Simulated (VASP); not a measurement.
**CdO3: single point with PBE**

The system is CdO3.

```
CELL_PARAMETERS angstrom
4.17634 0.00000 0.00000
0.00000 4.17634 0.00000
0.00000 0.00000 4.17634
ATOMIC_POSITIONS crystal
Cd 0.00000 0.00000 0.00000
O 0.50000 0.00000 0.00000
O 0.00000 0.50000 0.00000
O 0.00000 0.00000 0.50000
```

```yaml
Program: VASP 6.6.1
Task: single point
Functional: PBE
Potentials_or_basis: VASP PAW PBE potentials, release 64 (Cd_sv_GW, O)
Cutoff: 700 eV
k_mesh: 12 × 12 × 12
Occupations: gaussian, width 0.1 eV
Spin: no spin polarisation
```

| Item | Value |
| --- | --- |
| Pressure | -0.1 GPa |
| Band gap on the k mesh | zero (bands 19 and 20 overlap by 0.66 eV) |

Levels at points of the mesh, in eV from the Fermi level:
| k point | band 16 | band 17 | band 18 | band 19 | band 20 | band 21 | band 22 | band 23 |
| --- | --- | --- | --- | --- | --- | --- | --- | --- |
| (0.00, 0.00, 0.00) | -0.31 | -0.31 | -0.31 | -0.29 | -0.29 | -0.29 | 5.76 | 9.57 |
| (0.50, 0.00, 0.00) | -0.83 | -0.43 | -0.28 | -0.28 | -0.17 | -0.17 | 8.48 | 9.65 |
| (0.50, 0.50, 0.00) | -0.78 | -0.78 | -0.15 | -0.15 | 0.37 | 1.56 | 10.55 | 10.99 |
| (0.50, 0.50, 0.50) | -0.84 | 0.37 | 0.37 | 0.37 | 1.56 | 1.56 | 10.58 | 11.50 |

Run time: 5.6 min on 1 thread of AMD EPYC 7R43 64-Core Processor (Zen 3) (shared host), peak memory 0.37 GiB.

Caveat: semilocal functionals underestimate gaps, and a narrow one can read as zero.
